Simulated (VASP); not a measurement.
**MoSeS (v_r1.pb): single point with PBEsol+D3(BJ)**

The system is MoSeS (v_r1.pb), a slab with vacuum.

```
S Mo Se
1.0
     3.17561    0.00000    0.00000
    -1.58781    2.75016    0.00000
     0.00000    0.00000   25.12982
S Mo Se
1 1 1
Direct
  0.33333 0.66667 0.57726
  0.66667 0.33333 0.63946
  0.33333 0.66667 0.70738
```

```json
{
 "Program": "VASP 6.6.1",
 "Task": "single point",
 "Functional": "PBEsol",
 "Dispersion": "D3(BJ)",
 "Potentials or basis": "VASP PAW PBE potentials, release 64 (S, Mo_sv, Se)",
 "Cutoff": "400 eV",
 "k mesh": "12 × 12 × 1",
 "Occupations": "gaussian, width 0.04 eV",
 "Spin": "no spin polarisation",
 "Dipole correction": "yes",
 "Further INCAR settings": "ALGO = Normal; EDIFF = 1e-06; NBANDS = 20; NELMDL = -8"
}
```

The largest force is 0.531 eV/Å, the band gap on the k mesh is 1.67 eV, indirect (least direct gap 1.82 eV) and the dispersion energy per atom is -0.270 eV.

Forces on the atoms (eV/Å):
```
S    0.000  0.000  0.531
Mo   0.000  0.000 -0.488
Se   0.000  0.000 -0.043
```

Levels at points of the mesh, in eV from the valence-band top:
| k point | band 9 | band 10 | band 11 | band 12 | band 13 | band 14 | band 15 | band 16 | band 17 | band 18 |
| --- | --- | --- | --- | --- | --- | --- | --- | --- | --- | --- |
| (0.00, 0.00, 0.00) | -2.33 | -2.13 | -1.08 | -1.08 | -0.29 | 2.93 | 2.93 | 3.37 | 3.37 | 4.82 |
| (0.50, 0.00, 0.00) | -4.03 | -2.94 | -2.06 | -0.71 | -0.58 | 2.33 | 2.67 | 3.76 | 4.31 | 5.90 |

Run time: 2.8 min on 1 thread of Intel Xeon 8259CL, with other jobs on the host, peak memory 0.31 GiB.

Caveat: the PAW data sets were made with another functional, which shifts forces and pressure a little.
